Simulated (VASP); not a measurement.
# Si30Ge (a cell with a defect) in VASP: single point with LDA

Aim: the single point of Si30Ge (a cell with a defect) with LDA.

Program: VASP 6.6.1. These are calculated values, not measurements. Logs are shortened: lines on timing, memory, paths and dates and some standing lists are left out, and cuts for length are marked.

### Step 1. The cell of the first run

The cell holds a defect, 31 atoms: a = 9.474 Å, b = 9.474 Å, c = 9.474 Å, α = 109.47°, β = 109.47°, γ = 109.47°.

### Step 2. Single point, LDA

INCAR

```
ALGO     = Normal         # electronic algorithm
EDIFF    = 1E-6           # SCF threshold, eV
ENCUT    = 410            # plane-wave cutoff, eV
GGA_COMPAT= False        
ISIF     = 2              # what is computed and relaxed
ISMEAR   = -1             # smearing method
LASPH    = True           # aspherical terms in the spheres
LCHARG   = False          # write CHGCAR
LREAL    = Auto         
LWAVE    = False          # write WAVECAR
NBANDS   = 88             # bands
NELM     = 120            # most SCF steps
PREC     = Accurate       # precision mode
SIGMA    = 0.01           # smearing width, eV
```

KPOINTS

```
Automatic mesh
0
Gamma
  1 1 1
  0.25 0.25 0.25
```

POSCAR

```
Si30Ge
1.0
   -5.4697269700      5.4697269700      5.4697269700
    5.4697269700     -5.4697269700      5.4697269700
    5.4697269700      5.4697269700     -5.4697269700
Si Ge
30 1
Direct
   -0.0055081600      0.0003573900      0.2507728600
    0.0113872800      0.2673937100      0.0269017500
   -0.0063553000      0.4990819500      0.7485864400
    0.0126152500      0.7419061300      0.4992990900
    0.2490169500      0.0045321700     -0.0005840500
    0.2431054600      0.2490446400      0.7480360300
    0.2538525500      0.7582654800      0.2488005900
    0.5045230800      0.0088545700      0.7500060800
    0.4860829100      0.2663095400      0.4994344800
    0.5029090900      0.5096600700      0.2461094400
    0.4838985500      0.7398041200     -0.0281893500
    0.7485337900      0.0041403400      0.4993441700
    0.7444626600      0.2498147800      0.2500613400
    0.7489763200      0.5044944100     -0.0006879000
    0.7561345600      0.7628122900      0.7525318200
    0.0002112300     -0.0065014700      0.4994217900
    0.0083512800      0.2642132900      0.2843471900
    0.0016099000      0.5060295400      0.0049451000
    0.0019806500      0.7515082300      0.7484706900
    0.2464716800      0.0077600500      0.2502706900
    0.2502718200      0.2573267300      0.0045983500
    0.2232990800      0.4792654600      0.7143727700
    0.2733421200      0.7464831700      0.4994164700
    0.4960052100      0.0003833900     -0.0062141100
    0.4955449000      0.2568359300      0.7485337500
    0.4972404500      0.7529437400      0.2355521600
    0.7611029500      0.0166882100      0.7631462200
    0.7377028800      0.2559172100      0.4992986400
    0.7527846900      0.5023171700      0.2501853100
    0.7451165700      0.7521225200     -0.0058745500
    0.4795387200      0.5322252100      0.4993120700
```

Potentials or basis: VASP PAW LDA potentials, release 64 (Si, Ge_d).

Command:

```bash
> cat potpaw_LDA.64/Si/POTCAR potpaw_LDA.64/Ge_d/POTCAR > POTCAR
> mpirun -np 1 vasp_std > vasp.out
```

OUTCAR:

```text
EDIFF = 1E-6
   ENCUT = 410
   ISIF = 2
   ISMEAR = -1
   LASPH = True
   LREAL = Auto
   NELM = 120
   PREC = Accurate

 ion  position               nearest neighbor table
   1  0.994  0.000  0.251-  16 2.36  17 2.36  20 2.37  30 2.38
   2  0.011  0.267  0.027-  18 2.37  21 2.37  27 2.42  17 2.46
   3  0.994  0.499  0.749-  22 2.36  28 2.37  19 2.37  18 2.38
   4  0.013  0.742  0.499-  29 2.37  19 2.37  16 2.42  23 2.46
   5  0.249  0.005  0.999-  24 2.37  19 2.37  20 2.37  21 2.37
   6  0.243  0.249  0.748-  16 2.36  22 2.36  25 2.37  21 2.38
[... 8 lines left out ...]
  15  0.756  0.763  0.753-  27 2.36  30 2.36  19 2.38  31 2.43
  16  0.000  0.993  0.499-   6 2.36   1 2.36  12 2.42   4 2.42
  17  0.008  0.264  0.284-  13 2.36   1 2.36   2 2.46
  18  0.002  0.506  0.005-   7 2.36   2 2.37  14 2.37   3 2.38
  19  0.002  0.752  0.748-   3 2.37   4 2.37   5 2.37  15 2.38
  20  0.246  0.008  0.250-   9 2.36   1 2.37   5 2.37   7 2.38
  21  0.250  0.257  0.005-  10 2.36   2 2.37   5 2.37   6 2.38
  22  0.223  0.479  0.714-   3 2.36   6 2.36  11 2.46
  23  0.273  0.746  0.499-   8 2.36   7 2.36   4 2.46
  24  0.496  0.000  0.994-   8 2.36  11 2.37   5 2.37  13 2.38
  25  0.496  0.257  0.749-   9 2.36   6 2.37  14 2.37   8 2.38
  26  0.497  0.753  0.236-  10 2.36   7 2.37  11 2.42  12 2.42
  27  0.761  0.017  0.763-  15 2.36   8 2.37   2 2.42  12 2.42
  28  0.738  0.256  0.499-  13 2.37   3 2.37   9 2.42  12 2.42
  29  0.753  0.502  0.250-  13 2.37   4 2.37  14 2.37  10 2.38
  30  0.745  0.752  0.994-  15 2.36  11 2.37  14 2.37   1 2.38
  31  0.480  0.532  0.499-  10 2.43  15 2.43   9 2.54

  LATTYP: Found a body centered cubic cell.
 ALAT       =    10.9394539400

  Lattice vectors:

 A1 = (  -5.4697269700,   5.4697269700,   5.4697269700)
 A2 = (   5.4697269700,  -5.4697269700,   5.4697269700)
 A3 = (   5.4697269700,   5.4697269700,  -5.4697269700)

Analysis of symmetry for initial positions (statically):
=====================================================================
 Subroutine PRICEL returns:
 Original cell was already a primitive cell.

 Routine SETGRP: Setting up the symmetry group for a
 body centered cubic supercell.

 Subroutine GETGRP returns: Found  1 space group operations
 (whereof  1 operations were pure point group operations)
 out of a pool of 48 trial point group operations.

The static configuration has the point symmetry C_1 .

Analysis of symmetry for dynamics (positions and initial velocities):
=====================================================================
 Subroutine PRICEL returns:
 Original cell was already a primitive cell.

 Routine SETGRP: Setting up the symmetry group for a
 body centered cubic supercell.

 Subroutine GETGRP returns: Found  1 space group operations
[... 147 lines left out ...]
   PSTRESS=    0.0 pullay stress
   NELECT =     134.0000    total number of electrons
   NUPDOWN=      -1.0000    fix difference up-down
   EMIN   =  10.00;   EMAX   =-10.00  energy-range for DOS
   EFERMI =   0.00;   METHOD = LEGACY
   ISMEAR =    -1;   SIGMA  =   0.01  broadening in eV -4-tet -1-fermi 0-gaus
   EFERMI_NEDOS =   21; number of points for ismear=-14 and -15
   IALGO  =     38    algorithm
   IMIX   =      4    mixing-type and parameters
     AMIX     =   0.40;   BMIX     =  1.00
     AMIX_MAG =   1.60;   BMIX_MAG =  1.00
  volume/ion in A,a.u.               =      21.12       142.49
  Fermi-wavevector in a.u.,A,eV,Ry     =   0.964845  1.823292 12.666010  0.930925
  Thomas-Fermi vector in A             =   2.094511
   LORBIT       =      0    0 simple, 1 ext, 2 COOP (PROOUT), +10 PAW based schemes
   GGA     = CA    functional components
   LHFCALC =     F    Hartree Fock is set to
   AEXX    =    0.0000 exact exchange contribution
   IVDW    =     0    specifies the selected vdW correction
   LEPSILON=     F    determine dielectric tensor
   LRPA    =     F    only Hartree local field effects (RPA)
 non-spin polarized calculation
  energy-cutoff  :      410.00
  volume of cell :      654.57
 maximum number of plane-waves:     12328
 NGX is ok and might be reduce to    64
   NGX = 31   NGY = 31   NGZ = 31

 number of electron     133.9999999 magnetization

 Free energy of the ion-electron system (eV)
  ---------------------------------------------------
  ext. energy  EPLUGINS =         0.00000000
  ---------------------------------------------------
  free energy    TOTEN  =      -177.68170252 eV

  energy without entropy =     -177.68170252  energy(sigma->0) =     -177.68170252

 E-fermi :   5.5783     XC(G=0):  -9.4534

 val. band max:        5.3792454436   @ k =   0.2500   0.2500   0.2500
 cond. band min:       5.7774519202   @ k =   0.2500   0.2500   0.2500
 fundamental gap:      0.3982064766
 Fermi energy:         5.5782700772

 k-point     1 :       0.2500    0.2500    0.2500
  band No.  band energies     occupation
      1     -19.0161      2.00000
      2     -19.0092      2.00000
      3     -19.0080      2.00000
      4     -18.9778      2.00000
      5     -18.9726      2.00000
      6      -5.7111      2.00000
[... 71 lines left out ...]
     78       6.8892      0.00000
     79       6.9389      0.00000
 [bands above 79 left out]

------------------------ aborting loop because EDIFF is reached ----------------------------------------

  FORCE on cell =-STRESS in cart. coord.  units (eV):
  Direction    XX          YY          ZZ          XY          YZ          ZX
  --------------------------------------------------------------------------------------
  -------------------------------------------------------------------------------------
  Total      -23.8246200    -23.8196271     -7.7833757      0.5874190      0.0068695     -0.0069895
  in kB      -58.3149124    -58.3026916    -19.0511696      1.4378104      0.0168143     -0.0171080
  external PRESSURE =     -45.2229245 kB  Pullay stress =       0.0000000 kB

 VOLUME and BASIS-vectors are now :
 -----------------------------------------------------------------------------
  energy-cutoff  :      410.00
  volume of cell :      654.57
      direct lattice vectors                 reciprocal lattice vectors
    -5.469726970  5.469726970  5.469726970     0.000000000  0.091412241  0.091412241
     5.469726970 -5.469726970  5.469726970     0.091412241  0.000000000  0.091412241
     5.469726970  5.469726970 -5.469726970     0.091412241  0.091412241  0.000000000

 POSITION                                       TOTAL-FORCE (eV/Angst)
 -----------------------------------------------------------------------------------
     -4.06598      6.80930      4.06989        -0.000056      0.006703      0.000078
      1.54743     -1.25314      1.37771        -0.020779     -0.012292      0.023273
      1.38944      6.79969      4.07024        -0.005522     -0.003121     -0.000191
      6.72005     -1.25799      1.39600         0.012805     -0.008112     -0.022640
      4.12927      6.80380     -4.07969        -0.000047      0.001608     -0.000249
      4.12404      4.05907     -1.39963        -0.008074     -0.001038     -0.002450
[... 23 lines left out ...]
      5.47592      5.39927      2.75189        -0.006535     -0.005134     -0.000898
      3.01928      2.44292      2.80297        -0.092492      0.094989      0.101231
 -----------------------------------------------------------------------------------
    total drift:                               -0.006369      0.008005     -0.000393

  FREE ENERGIE OF THE ION-ELECTRON SYSTEM (eV)
  ---------------------------------------------------
  free  energy   TOTEN  =      -177.6817025171 eV

  energy  without entropy=     -177.6817025152  energy(sigma->0) =     -177.68170252
```

stdout:

```text
POSCAR found type information on POSCAR SiGe
 POSCAR found :  2 types and      31 ions
 scaLAPACK will be used
 LDA part: xc-table for (Slater(with rela. corr.)+CA(PZ))
 , standard interpolation
 POSCAR, INCAR and KPOINTS ok, starting setup
 FFT: planning ... GRIDC
 FFT: planning ... GRID_SOFT
 FFT: planning ... GRID
 WAVECAR not read
 entering main loop
```

Run time: 1.8 min. Hardware: 1 thread of Intel Xeon 8481C, shared host; peak memory 0.38 GiB.

Results:

| Item | Value |
| --- | --- |
| Free energy | -177.6817 eV |
| Pressure | -4.5 GPa |
| Largest force | 0.167 eV/Å |

Forces on the atoms (eV/Å):
```
Si   0.000  0.007  0.000
Si  -0.021 -0.012  0.023
Si  -0.006 -0.003  0.000
Si   0.013 -0.008 -0.023
Si   0.000  0.002  0.000
Si  -0.008 -0.001 -0.002
Si  -0.018  0.009 -0.010
Si  -0.008  0.016 -0.012
Si   0.014 -0.019  0.009
Si   0.053  0.027 -0.038
Si   0.015  0.017  0.022
Si  -0.001  0.003  0.008
Si   0.005  0.005 -0.003
Si  -0.001  0.001 -0.001
Si  -0.026 -0.052 -0.036
Si   0.003 -0.007  0.029
Si  -0.046 -0.059 -0.050
Si   0.008  0.003 -0.006
Si   0.005  0.008  0.001
Si   0.011 -0.004  0.004
Si   0.005  0.006  0.002
Si   0.055  0.049 -0.050
Si   0.063 -0.066  0.060
Si  -0.005 -0.008 -0.003
Si   0.003 -0.011  0.007
Si  -0.001  0.010 -0.025
Si  -0.005 -0.002 -0.025
Si   0.000  0.004  0.014
Si  -0.008 -0.005  0.004
Si  -0.007 -0.005 -0.001
Ge  -0.092  0.095  0.101
```

Caveat: the k points lie up to 0.81 Å⁻¹ apart, too coarse for converged energies, forces and pressures.
